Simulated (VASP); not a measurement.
# CrCdNi2S4 (I-42m) in VASP: single point with r2SCAN

Aim: the single point of CrCdNi2S4 with r2SCAN.

Program: VASP 6.6.1. These are calculated values, not measurements. Logs are shortened: lines on timing, memory, paths and dates and some standing lists are left out, and cuts for length are marked.

### 1 The cell of the first run

The structure is tetragonal, space group I-42m (No. 121). The conventional cell has a = 5.356 Å, b = 5.356 Å, c = 10.424 Å, α = 90.00°, β = 90.00°, γ = 90.00°. Within 3.2 Å of Cd (site symmetry -42m) lie 4 S at 2.43 Å. Within 3.1 Å of Cr (site symmetry -42m) lie 4 S at 2.31 Å. Within 3.0 Å of Ni (site symmetry -4) lie 4 S at 2.23 Å. Within 3.0 Å of S (site symmetry m) lie 2 Ni at 2.23 Å and 1 Cr at 2.31 Å and 1 Cd at 2.43 Å.

### 2 Single point, r2SCAN

Input file POSCAR:

```
CrCdNi2S4
1.0
    0.0000000000      5.3557252200      0.0000000000
    5.3557252200      0.0000000000      0.0000000000
    2.6778626100      2.6778626100     -5.2119417600
Cd Cr Ni S
1 1 2 4
Direct
    0.0000000000      0.0000000000      0.0000000000
    0.5000000000      0.5000000000      0.0000000000
    0.2500000000      0.7500000000      0.5000000000
    0.7500000000      0.2500000000      0.5000000000
    0.6034200000      0.6034200000      0.2735600000
    0.3965800000      0.8769800000      0.7264400000
    0.1230200000      0.1230200000      0.2735600000
    0.8769800000      0.3965800000      0.7264400000
```

Input file INCAR.step1:

```
SYSTEM = CrCdNi2S4
PREC = Accurate
ENCUT = 520
ISMEAR = -1
SIGMA = 0.1
LREAL = .FALSE.
LASPH = .TRUE.
NELM = 100
NBANDS = 44
GGA = PE
ALGO = Normal
EDIFF = 1E-4
LWAVE = .TRUE.
LCHARG = .FALSE.
```

Input file INCAR.step2:

```
SYSTEM = CrCdNi2S4
PREC = Accurate
ENCUT = 520
EDIFF = 1E-6
ISMEAR = -1
SIGMA = 0.1
LREAL = .FALSE.
LASPH = .TRUE.
NELM = 100
ALGO = Normal
ISIF = 2
LWAVE = .FALSE.
LCHARG = .FALSE.
METAGGA = R2SCAN
LMIXTAU = .TRUE.
NBANDS = 44
ISTART = 1
```

Input file KPOINTS:

```
Automatic mesh
0
G
  5 5 5
  0 0 0
```

Potentials or basis: VASP PAW PBE potentials, release 64 (Cd, Cr_pv, Ni, S).

The run is started by

```console
cat potpaw_PBE.64/Cd/POTCAR potpaw_PBE.64/Cr_pv/POTCAR potpaw_PBE.64/Ni/POTCAR potpaw_PBE.64/S/POTCAR > POTCAR
cp INCAR.step1 INCAR
mpirun -np 1 vasp_std > vasp.out
cp INCAR.step2 INCAR
mpirun -np 1 vasp_std > vasp.out
```

OUTCAR:

```text
SYSTEM = CrCdNi2S4
   PREC = Accurate
   ENCUT = 520
   EDIFF = 1E-6
   ISMEAR = -1
   LREAL = .FALSE.
   LASPH = .TRUE.
   NELM = 100
   ISIF = 2
   METAGGA = R2SCAN
   ISTART = 1

 ion  position               nearest neighbor table
   1  0.000  0.000  0.000-   5 2.43   6 2.43   7 2.43   8 2.43
   2  0.500  0.500  0.000-   5 2.31   6 2.31   7 2.31   8 2.31
   3  0.250  0.750  0.500-   5 2.23   7 2.23   8 2.23   6 2.23
   4  0.750  0.250  0.500-   5 2.23   6 2.23   7 2.23   8 2.23
   5  0.603  0.603  0.274-   3 2.23   4 2.23   2 2.31   1 2.43
   6  0.397  0.877  0.726-   4 2.23   3 2.23   2 2.31   1 2.43
   7  0.123  0.123  0.274-   3 2.23   4 2.23   2 2.31   1 2.43
   8  0.877  0.397  0.726-   3 2.23   4 2.23   2 2.31   1 2.43

  LATTYP: Found a body centered tetragonal cell.
 ALAT       =     5.3557252200
 C/A-ratio  =     1.9463066330

  Lattice vectors:

 A1 = (  -2.6778626100,   2.6778626100,   5.2119417600)
 A2 = (   2.6778626100,  -2.6778626100,   5.2119417600)
 A3 = (   2.6778626100,   2.6778626100,  -5.2119417600)

Analysis of symmetry for initial positions (statically):
=====================================================================
 Subroutine PRICEL returns:
 Original cell was already a primitive cell.

 Routine SETGRP: Setting up the symmetry group for a
 body centered tetragonal supercell.

 Subroutine GETGRP returns: Found  8 space group operations
 (whereof  8 operations were pure point group operations)
 out of a pool of 16 trial point group operations.

The static configuration has the point symmetry D_2d.

Analysis of symmetry for dynamics (positions and initial velocities):
=====================================================================
 Subroutine PRICEL returns:
 Original cell was already a primitive cell.

 Routine SETGRP: Setting up the symmetry group for a
 body centered tetragonal supercell.

 Subroutine GETGRP returns: Found  8 space group operations
 (whereof  8 operations were pure point group operations)
 out of a pool of 16 trial point group operations.

The dynamic configuration has the point symmetry D_2d.

 Subroutine INISYM returns: Found  8 space group operations
 (whereof  8 operations are pure point group operations),
 and found     1 'primitive' translations

----------------------------------------------------------------------------------------

                                     Primitive cell

  volume of cell :     149.4983

  direct lattice vectors                    reciprocal lattice vectors
     0.000000000  5.355725220  0.000000000     0.000000000  0.186716077  0.095933536
     5.355725220  0.000000000  0.000000000     0.186716077  0.000000000  0.095933536
     2.677862610  2.677862610 -5.211941760     0.000000000  0.000000000 -0.191867071

  length of vectors
     5.355725220  5.355725220  6.442533137     0.209919357  0.209919357  0.191867071

  position of ions in fractional coordinates (direct lattice)
     0.000000000  0.000000000  0.000000000
     0.500000000  0.500000000  0.000000000
     0.250000000  0.750000000  0.500000000
     0.750000000  0.250000000  0.500000000
     0.603420000  0.603420000  0.273560000
     0.396580000  0.876980000  0.726440000
     0.123020000  0.123020000  0.273560000
     0.876980000  0.396580000  0.726440000

  ion indices of the primitive-cell ions
   primitive index   ion index
                 1           1
                 2           2
                 3           3
                 4           4
                 5           5
                 6           6
                 7           7
                 8           8

----------------------------------------------------------------------------------------

 KPOINTS: Automatic mesh

Automatic generation of k-mesh.
 Grid dimensions read from file:
 generate k-points for:    5    5    5

 Generating k-lattice:

  Cartesian coordinates                     Fractional coordinates (reciprocal lattice)
     0.000000000  0.037343215  0.019186707     0.200000000  0.000000000 -0.000000000
     0.037343215  0.000000000  0.019186707     0.000000000  0.200000000 -0.000000000
     0.000000000  0.000000000 -0.038373414     0.000000000  0.000000000  0.200000000

  Length of vectors
     0.041983871  0.041983871  0.038373414

  Shift w.r.t. Gamma in fractional coordinates (k-lattice)
     0.000000000  0.000000000  0.000000000

 Subroutine IBZKPT returns following result:
 ===========================================

 Found     18 irreducible k-points:

 Following reciprocal coordinates:
            Coordinates               Weight
  0.000000  0.000000  0.000000      1.000000
  0.200000  0.000000 -0.000000      8.000000
  0.400000  0.000000 -0.000000      8.000000
  0.200000  0.200000 -0.000000      8.000000
  0.400000  0.200000 -0.000000     16.000000
 -0.400000  0.200000 -0.000000     16.000000
[... 10 lines left out ...]
  0.000000  0.000000  0.400000      2.000000
 -0.200000  0.000000  0.400000      4.000000
   k-points           NKPTS =     18   k-points in BZ     NKDIM =     18   number of bands    NBANDS=     44
   number of dos      NEDOS =    301   number of ions     NIONS =      8
   total plane-waves  NPLWV =  76800
   dimension x,y,z NGX =    40 NGY =   40 NGZ =   48
   dimension x,y,z NGXF=    80 NGYF=   80 NGZF=   96
   ions per type =               1   1   2   4
   NGX,Y,Z   is equivalent  to a cutoff of  12.42, 12.42, 12.39 a.u.
   NGXF,Y,Z  is equivalent  to a cutoff of  24.83, 24.83, 24.77 a.u.
 SYSTEM =  CrCdNi2S4
   PREC   = accura    normal or accurate (medium, high low for compatibility)
   ISTART =      1    job   : 0-new  1-cont  2-samecut
   ICHARG =      0    charge: 1-file 2-atom 10-const
   ISPIN  =      1    spin polarized calculation?
   LNONCOLLINEAR =      F non collinear calculations
   LSORBIT =      F    spin-orbit coupling
   LASPH  =      T    aspherical Exc in radial PAW
   ENCUT  =  520.0 eV  38.22 Ry    6.18 a.u.   9.96  9.96 11.98*2*pi/ulx,y,z
   NELM   =    100;   NELMIN=  2; NELMDL=  0     # of ELM steps
   EDIFF  = 0.1E-05   stopping-criterion for ELM
   LREAL  =      F    real-space projection
   EDIFFG = 0.1E-04   stopping-criterion for IOM
   NSW    =      0    number of steps for IOM
   IBRION =     -1    ionic relax: 0-MD 1-quasi-New 2-CG
   NFREE  =      0    steps in history (QN), initial steepest desc. (CG)
   ISIF   =      2    stress and relaxation
   ISYM   =      2    0-nonsym 1-usesym 2-fastsym
   POTIM  = 0.5000    time-step for ionic-motion
   TEBEG  =    0.0;   TEEND  =   0.0 temperature during run
   PSTRESS=    0.0 pullay stress
   NELECT =      68.0000    total number of electrons
   NUPDOWN=      -1.0000    fix difference up-down
   EMIN   =  10.00;   EMAX   =-10.00  energy-range for DOS
   EFERMI =   0.00;   METHOD = LEGACY
   ISMEAR =    -1;   SIGMA  =   0.10  broadening in eV -4-tet -1-fermi 0-gaus
   EFERMI_NEDOS =   21; number of points for ismear=-14 and -15
   IALGO  =     38    algorithm
   IMIX   =      4    mixing-type and parameters
     AMIX     =   0.40;   BMIX     =  1.00
     AMIX_MAG =   1.60;   BMIX_MAG =  1.00
  volume/ion in A,a.u.               =      18.69       126.11
  Fermi-wavevector in a.u.,A,eV,Ry     =   1.259019  2.379202 21.567001  1.585130
  Thomas-Fermi vector in A             =   2.392600
   LORBIT       =      0    0 simple, 1 ext, 2 COOP (PROOUT), +10 PAW based schemes
   METAGGA = R2SCAN    functional components
   LHFCALC =     F    Hartree Fock is set to
   AEXX    =    0.0000 exact exchange contribution
   IVDW    =     0    specifies the selected vdW correction
   LEPSILON=     F    determine dielectric tensor
   LRPA    =     F    only Hartree local field effects (RPA)
 non-spin polarized calculation
  energy-cutoff  :      520.00
  volume of cell :      149.50
 maximum number of plane-waves:      4055
   NGX = 19   NGY = 19   NGZ = 23

 number of electron      67.9999999 magnetization

 Free energy of the ion-electron system (eV)
  ---------------------------------------------------
  ext. energy  EPLUGINS =         0.00000000
  ---------------------------------------------------
  free energy    TOTEN  =       -94.05736425 eV

  energy without entropy =      -93.83811881  energy(sigma->0) =      -93.94774153

 E-fermi :   4.8336     XC(G=0): -10.7806

 val. band max:        4.7736457190   @ k =  -0.4000   0.4000   0.0000
 cond. band min:       4.8626526278   @ k =   0.2000   0.2000  -0.0000
 fundamental gap:      0.0890069088
 Fermi energy:         4.8335874681

 k-point     1 :       0.0000    0.0000    0.0000
  band No.  band energies     occupation
      1     -40.1662      2.00000
      2     -40.1462      2.00000
      3     -40.1462      2.00000
      4     -10.1702      2.00000
      5      -8.9893      2.00000
      6      -8.9893      2.00000
[... 36 lines left out ...]
     43       9.9663      0.00000
     44      11.0023      0.00000

 k-point     2 :       0.2000    0.0000   -0.0000
  band No.  band energies     occupation
      1     -40.1662      2.00000
      2     -40.1462      2.00000
      3     -40.1462      2.00000
      4     -10.0465      2.00000
      5      -9.0762      2.00000
      6      -9.0142      2.00000
[... 36 lines left out ...]
     43      10.3075      0.00000
     44      10.4845      0.00000

 k-point     3 :       0.4000    0.0000   -0.0000
  band No.  band energies     occupation
      1     -40.1662      2.00000
      2     -40.1462      2.00000
      3     -40.1462      2.00000
      4      -9.7263      2.00000
      5      -9.3441      2.00000
      6      -9.0400      2.00000
[... 694 lines left out ...]
     43       9.1457      0.00000
     44       9.2817      0.00000

 k-point    18 :      -0.2000    0.0000    0.4000
  band No.  band energies     occupation
      1     -40.1662      2.00000
      2     -40.1462      2.00000
      3     -40.1462      2.00000
      4      -9.6857      2.00000
      5      -9.3522      2.00000
      6      -9.1105      2.00000
[... 36 lines left out ...]
     43       9.4773      0.00000
     44      10.1708      0.00000

------------------------ aborting loop because EDIFF is reached ----------------------------------------

  FORCE on cell =-STRESS in cart. coord.  units (eV):
  Direction    XX          YY          ZZ          XY          YZ          ZX
  --------------------------------------------------------------------------------------
  -------------------------------------------------------------------------------------
  Total       -3.4476460     -3.4476460     -3.5339978      0.0000000      0.0000000      0.0000000
  in kB      -36.9485260    -36.9485260    -37.8739616      0.0000000      0.0000000      0.0000000
  external PRESSURE =     -37.2570045 kB  Pullay stress =       0.0000000 kB

 VOLUME and BASIS-vectors are now :
 -----------------------------------------------------------------------------
  energy-cutoff  :      520.00
  volume of cell :      149.50
      direct lattice vectors                 reciprocal lattice vectors
     0.000000000  5.355725220  0.000000000     0.000000000  0.186716077  0.095933536
     5.355725220  0.000000000  0.000000000     0.186716077  0.000000000  0.095933536
     2.677862610  2.677862610 -5.211941760     0.000000000  0.000000000 -0.191867071

 POSITION                                       TOTAL-FORCE (eV/Angst)
 -----------------------------------------------------------------------------------
      0.00000      0.00000      0.00000        -0.000000      0.000000      0.000000
      2.67786      2.67786      0.00000        -0.000000      0.000000      0.000000
      5.35573      2.67786     -2.60597        -0.000000      0.000000      0.000000
      2.67786      5.35573     -2.60597        -0.000000      0.000000      0.000000
      3.96431      3.96431     -1.42578        -1.322656     -1.322656      0.143534
      6.64217      4.06928     -3.78616        -1.322656      1.322656     -0.143534
      1.39142      1.39142     -1.42578         1.322656      1.322656      0.143534
      4.06928      6.64217     -3.78616         1.322656     -1.322656     -0.143534
 -----------------------------------------------------------------------------------
    total drift:                               -0.000754     -0.000754      0.000549

  FREE ENERGIE OF THE ION-ELECTRON SYSTEM (eV)
  ---------------------------------------------------
  free  energy   TOTEN  =       -94.0573642491 eV

  energy  without entropy=      -93.8381188120  energy(sigma->0) =      -93.94774153
```

Run time: 17 min. Hardware: 1 thread of Intel Xeon Platinum 8259CL at 2.50GHz (Skylake/Cascade Lake), shared host; peak memory 0.37 GiB.

What came out:

```
Free energy            : -94.0574 eV
Pressure               : -3.7 GPa
Largest force          : 1.876 eV/Å
Band gap on the k mesh : zero (bands 34 and 35 overlap by 0.49 eV)
```

Forces on the atoms (eV/Å):
```
Cd   0.000  0.000  0.000
Cr   0.000  0.000  0.000
Ni   0.000  0.000  0.000
Ni   0.000  0.000  0.000
S   -1.323 -1.323  0.144
S   -1.323  1.323 -0.144
S    1.323  1.323  0.144
S    1.323 -1.323 -0.144
```

Caveat: the cell stands under tension; the PAW data sets were made with another functional, which shifts forces and pressure a little; the run has no spin polarisation.
